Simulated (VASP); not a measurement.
# Cr in VASP: single point with PBEsol

Aim: the single point of Cr with PBEsol.

All numbers are computed with VASP 6.6.1; they aren't measurements. Logs are shortened: lines on timing, memory, paths and dates and some standing lists are left out, and cuts for length are marked.

## 1. The cell of the first run

The typed cell holds 4 atoms: a = 4.560 Å, b = 4.560 Å, c = 3.897 Å, α = 90.00°, β = 90.00°, γ = 145.06°.

## 2. Single point, PBEsol

File INCAR:

```
PREC = Accurate
ENCUT = 520
EDIFF = 1E-6
ISMEAR = 0
SIGMA = 0.1
LREAL = False
LASPH = True
NELM = 100
ALGO = Normal
ISIF = 2
LWAVE = False
LCHARG = False
GGA = PS
NBANDS = 32
```

File KPOINTS:

```
Automatic mesh
0
Gamma
  6 6 4
```

File POSCAR:

```
Cr
1.0
    1.3688968143     -4.3497032175      0.0000000000
    1.3688968143      4.3497032175      0.0000000000
    0.0000000000      0.0000000000      3.8968647249
Cr
4
Direct
    0.1312614504      0.8687385496      1.0000230496
    0.6312614504      0.3687385496      0.4999769504
    0.8687385496      0.1312614504     -0.0000230496
    0.3687385496      0.6312614504      0.5000230496
```

Potentials or basis: VASP PAW PBE potentials, release 64 (Cr_pv).

Run with:

```
cat potpaw_PBE.64/Cr_pv/POTCAR > POTCAR
mpirun -np 1 vasp_std > vasp.out
```

OUTCAR:

```text
PREC = Accurate
   ENCUT = 520
   EDIFF = 1E-6
   ISMEAR = 0
   LREAL = False
   LASPH = True
   NELM = 100
   ISIF = 2
   GGA = PS

 ion  position               nearest neighbor table
   1  0.131  0.869  0.000-   3 2.28   2 2.38   2 2.38   2 2.38   2 2.38   3 2.48   3 2.48   4 2.84
                             4 2.84
   2  0.631  0.369  0.500-   4 2.28   1 2.38   1 2.38   1 2.38   1 2.38   4 2.48   4 2.48   3 2.84
                             3 2.84
   3  0.869  0.131  1.000-   1 2.28   4 2.38   4 2.38   4 2.38   4 2.38   1 2.48   1 2.48   2 2.84
                             2 2.84
   4  0.369  0.631  0.500-   2 2.28   3 2.38   3 2.38   3 2.38   3 2.38   2 2.48   2 2.48   1 2.84
                             1 2.84

  LATTYP: Found a base centered orthorhombic cell.
 ALAT       =     2.7377936286
 B/A-ratio  =     3.1775245381
 C/A-ratio  =     1.4233595565

  Lattice vectors:

 A1 = (   1.3688968143,  -4.3497032175,   0.0000000000)
 A2 = (   1.3688968143,   4.3497032175,   0.0000000000)
 A3 = (   0.0000000000,   0.0000000000,   3.8968647249)

Analysis of symmetry for initial positions (statically):
=====================================================================
 Subroutine PRICEL returns:
 Original cell was already a primitive cell.

 Routine SETGRP: Setting up the symmetry group for a
 base centered orthorhombic supercell.

 Subroutine GETGRP returns: Found  8 space group operations
 (whereof  4 operations were pure point group operations)
 out of a pool of  8 trial point group operations.

The static configuration has the point symmetry C_2h.
 The point group associated with its full space group is D_2h.

Analysis of symmetry for dynamics (positions and initial velocities):
=====================================================================
 Subroutine PRICEL returns:
 Original cell was already a primitive cell.

 Routine SETGRP: Setting up the symmetry group for a
 base centered orthorhombic supercell.

 Subroutine GETGRP returns: Found  8 space group operations
 (whereof  4 operations were pure point group operations)
 out of a pool of  8 trial point group operations.

The dynamic configuration has the point symmetry C_2h.
 The point group associated with its full space group is D_2h.

 Subroutine INISYM returns: Found  8 space group operations
 (whereof  4 operations are pure point group operations),
 and found     1 'primitive' translations

----------------------------------------------------------------------------------------

                                     Primitive cell

  volume of cell :      46.4062

  direct lattice vectors                    reciprocal lattice vectors
     1.368896814 -4.349703218  0.000000000     0.365257626 -0.114950371  0.000000000
     1.368896814  4.349703218  0.000000000     0.365257626  0.114950371  0.000000000
     0.000000000  0.000000000  3.896864725     0.000000000  0.000000000  0.256616555

  length of vectors
     4.560021554  4.560021554  3.896864725     0.382918687  0.382918687  0.256616555

  position of ions in fractional coordinates (direct lattice)
     0.131261450  0.868738550  0.000023050
     0.631261450  0.368738550  0.499976950
     0.868738550  0.131261450  0.999976950
     0.368738550  0.631261450  0.500023050

  ion indices of the primitive-cell ions
   primitive index   ion index
                 1           1
                 2           2
                 3           3
                 4           4

----------------------------------------------------------------------------------------

 KPOINTS: Automatic mesh

Automatic generation of k-mesh.
 Grid dimensions read from file:
 generate k-points for:    6    6    4

 Generating k-lattice:

  Cartesian coordinates                     Fractional coordinates (reciprocal lattice)
     0.060876271 -0.019158395  0.000000000     0.166666667 -0.000000000  0.000000000
     0.060876271  0.019158395  0.000000000    -0.000000000  0.166666667  0.000000000
     0.000000000  0.000000000  0.064154139     0.000000000  0.000000000  0.250000000

  Length of vectors
     0.063819781  0.063819781  0.064154139

  Shift w.r.t. Gamma in fractional coordinates (k-lattice)
     0.000000000  0.000000000  0.000000000

 Subroutine IBZKPT returns following result:
 ===========================================

 Found     39 irreducible k-points:

 Following reciprocal coordinates:
            Coordinates               Weight
  0.000000  0.000000  0.000000      1.000000
  0.166667 -0.000000  0.000000      4.000000
  0.333333 -0.000000  0.000000      4.000000
  0.500000 -0.000000  0.000000      2.000000
  0.166667  0.166667  0.000000      2.000000
  0.333333  0.166667  0.000000      4.000000
[... 16 lines left out ...]
  0.333333  0.333333  0.250000      4.000000
  0.500000  0.333333  0.250000      8.000000
 [... further k-points ...]
   k-points           NKPTS =     39   k-points in BZ     NKDIM =     39   number of bands    NBANDS=     32
   number of dos      NEDOS =    301   number of ions     NIONS =      4
   total plane-waves  NPLWV =  38880
   dimension x,y,z NGX =    36 NGY =   36 NGZ =   30
   dimension x,y,z NGXF=    72 NGYF=   72 NGZF=   60
   ions per type =               4
   NGX,Y,Z   is equivalent  to a cutoff of  13.12, 13.12, 12.80 a.u.
   NGXF,Y,Z  is equivalent  to a cutoff of  26.25, 26.25, 25.60 a.u.
 SYSTEM =  unknown system
   PREC   = accura    normal or accurate (medium, high low for compatibility)
   ISTART =      0    job   : 0-new  1-cont  2-samecut
   ICHARG =      2    charge: 1-file 2-atom 10-const
   ISPIN  =      1    spin polarized calculation?
   LNONCOLLINEAR =      F non collinear calculations
   LSORBIT =      F    spin-orbit coupling
   LASPH  =      T    aspherical Exc in radial PAW
   ENCUT  =  520.0 eV  38.22 Ry    6.18 a.u.   8.48  8.48  7.25*2*pi/ulx,y,z
   NELM   =    100;   NELMIN=  2; NELMDL= -5     # of ELM steps
   EDIFF  = 0.1E-05   stopping-criterion for ELM
   LREAL  =      F    real-space projection
   EDIFFG = 0.1E-04   stopping-criterion for IOM
   NSW    =      0    number of steps for IOM
   IBRION =     -1    ionic relax: 0-MD 1-quasi-New 2-CG
   NFREE  =      0    steps in history (QN), initial steepest desc. (CG)
   ISIF   =      2    stress and relaxation
   ISYM   =      2    0-nonsym 1-usesym 2-fastsym
   POTIM  = 0.5000    time-step for ionic-motion
   TEBEG  =    0.0;   TEEND  =   0.0 temperature during run
   PSTRESS=    0.0 pullay stress
   NELECT =      48.0000    total number of electrons
   NUPDOWN=      -1.0000    fix difference up-down
   EMIN   =  10.00;   EMAX   =-10.00  energy-range for DOS
   EFERMI =   0.00;   METHOD = LEGACY
   ISMEAR =     0;   SIGMA  =   0.10  broadening in eV -4-tet -1-fermi 0-gaus
   EFERMI_NEDOS =   21; number of points for ismear=-14 and -15
   IALGO  =     38    algorithm
   IMIX   =      4    mixing-type and parameters
     AMIX     =   0.40;   BMIX     =  1.00
     AMIX_MAG =   1.60;   BMIX_MAG =  1.00
  volume/ion in A,a.u.               =      11.60        78.29
  Fermi-wavevector in a.u.,A,eV,Ry     =   1.655630  3.128688 37.295087  2.741112
  Thomas-Fermi vector in A             =   2.743693
   LORBIT       =      0    0 simple, 1 ext, 2 COOP (PROOUT), +10 PAW based schemes
   GGA     = PS    functional components
   LHFCALC =     F    Hartree Fock is set to
   AEXX    =    0.0000 exact exchange contribution
   IVDW    =     0    specifies the selected vdW correction
   LEPSILON=     F    determine dielectric tensor
   LRPA    =     F    only Hartree local field effects (RPA)
 non-spin polarized calculation
 Gauss-broadening in eV      SIGMA  =   0.10
  energy-cutoff  :      520.00
  volume of cell :       46.41
 maximum number of plane-waves:      1271
 NGX is ok and might be reduce to    36
   NGX = 17   NGY = 17   NGZ = 15

 number of electron      48.0000001 magnetization

 Free energy of the ion-electron system (eV)
  ---------------------------------------------------
  ext. energy  EPLUGINS =         0.00000000
  ---------------------------------------------------
  free energy    TOTEN  =       -38.98711854 eV

  energy without entropy =      -38.96984147  energy(sigma->0) =      -38.97848001

 E-fermi :  10.7843     XC(G=0): -13.7449

 val. band max:       10.7486164686   @ k =  -0.3333   0.3333   0.5000
 cond. band min:      10.8266688890   @ k =   0.5000   0.1667   0.5000
 fundamental gap:      0.0780524204
 Fermi energy:        10.7842793878

 k-point     1 :       0.0000    0.0000    0.0000
  band No.  band energies     occupation
      1     -32.6902      2.00000
      2     -32.6478      2.00000
      3     -32.4554      2.00000
      4     -32.3340      2.00000
      5     -32.1440      2.00000
      6     -32.0681      2.00000
[... 24 lines left out ...]
     31      12.6102      0.00000
     32      12.8674      0.00000

 k-point     2 :       0.1667   -0.0000    0.0000
  band No.  band energies     occupation
      1     -32.6061      2.00000
      2     -32.5889      2.00000
      3     -32.3903      2.00000
      4     -32.3308      2.00000
      5     -32.1867      2.00000
      6     -32.0757      2.00000
[... 24 lines left out ...]
     31      12.6625      0.00000
     32      13.0598      0.00000

 k-point     3 :       0.3333   -0.0000    0.0000
  band No.  band energies     occupation
      1     -32.4551      2.00000
      2     -32.3791      2.00000
      3     -32.3414      2.00000
      4     -32.2558      2.00000
      5     -32.2129      2.00000
      6     -32.0528      2.00000
[... 24 lines left out ...]
     31      12.5708      0.00000
     32      12.7520      0.00000

 k-point     4 :       0.5000   -0.0000    0.0000
  band No.  band energies     occupation
      1     -32.3621      2.00000
      2     -32.3621      2.00000
      3     -32.2273      2.00000
      4     -32.2273      2.00000
      5     -32.0765      2.00000
      6     -32.0765      2.00000
[... 654 lines left out ...]
     31      12.6749      0.00000
     32      12.8617      0.00000

 k-point    23 :       0.3333    0.3333    0.2500
  band No.  band energies     occupation
      1     -32.5377      2.00000
      2     -32.4405      2.00000
      3     -32.3734      2.00000
      4     -32.2031      2.00000
      5     -32.1463      2.00000
      6     -32.0932      2.00000
[... 24 lines left out ...]
     31      12.5735      0.00000
     32      12.8692      0.00000

 k-point    24 :       0.5000    0.3333    0.2500
  band No.  band energies     occupation
      1     -32.4718      2.00000
      2     -32.4321      2.00000
      3     -32.2532      2.00000
      4     -32.1299      2.00000
      5     -32.0636      2.00000
      6     -32.0258      2.00000
[... 24 lines left out ...]
     31      12.4474      0.00000
     32      13.0125      0.00000

 [... further k-points ...]

------------------------ aborting loop because EDIFF is reached ----------------------------------------

  FORCE on cell =-STRESS in cart. coord.  units (eV):
  Direction    XX          YY          ZZ          XY          YZ          ZX
  --------------------------------------------------------------------------------------
  -------------------------------------------------------------------------------------
  Total       -0.0183558     -0.0980910     -0.1597365      0.0000000     -0.0000000      0.0000000
  in kB       -0.6337357     -3.3866000     -5.5149178      0.0000000     -0.0000000      0.0000000
  external PRESSURE =      -3.1784178 kB  Pullay stress =       0.0000000 kB

 VOLUME and BASIS-vectors are now :
 -----------------------------------------------------------------------------
  energy-cutoff  :      520.00
  volume of cell :       46.41
      direct lattice vectors                 reciprocal lattice vectors
     1.368896814 -4.349703218  0.000000000     0.365257626 -0.114950371  0.000000000
     1.368896814  4.349703218  0.000000000     0.365257626  0.114950371  0.000000000
     0.000000000  0.000000000  3.896864725     0.000000000  0.000000000  0.256616555

 POSITION                                       TOTAL-FORCE (eV/Angst)
 -----------------------------------------------------------------------------------
      1.36890      3.20781      0.00009         0.000000     -0.012693     -0.001055
      1.36890     -1.14190      1.94834         0.000000     -0.012693      0.001055
      1.36890     -3.20781      3.89677         0.000000      0.012693      0.001055
      1.36890      1.14190      1.94852         0.000000      0.012693     -0.001055
 -----------------------------------------------------------------------------------
    total drift:                               -0.000000      0.000000      0.000000

  FREE ENERGIE OF THE ION-ELECTRON SYSTEM (eV)
  ---------------------------------------------------
  free  energy   TOTEN  =       -38.9871185383 eV

  energy  without entropy=      -38.9698414741  energy(sigma->0) =      -38.97848001
```

Run time: 53 s. Hardware: 1 thread of AMD EPYC 7R13 (Zen 3), shared host; peak memory 0.17 GiB.

What came out:

```
Free energy            : -38.9871 eV
Pressure               : -0.3 GPa
Largest force          : 0.013 eV/Å
Band gap on the k mesh : zero (bands 24 and 25 overlap by 1.20 eV)
```

Forces in eV/Å, atoms in the order of the input:
```
Cr   0.000 -0.013 -0.001
Cr   0.000 -0.013  0.001
Cr   0.000  0.013  0.001
Cr   0.000  0.013 -0.001
```

Caveat: the k points lie up to 0.40 Å⁻¹ apart, too coarse for converged energies and pressures of a metal; the PAW data sets were made with another functional, which shifts forces and pressure a little; the run has no spin polarisation. Spin polarisation is off, so any magnetic state and its effect on volume and gap are missing.
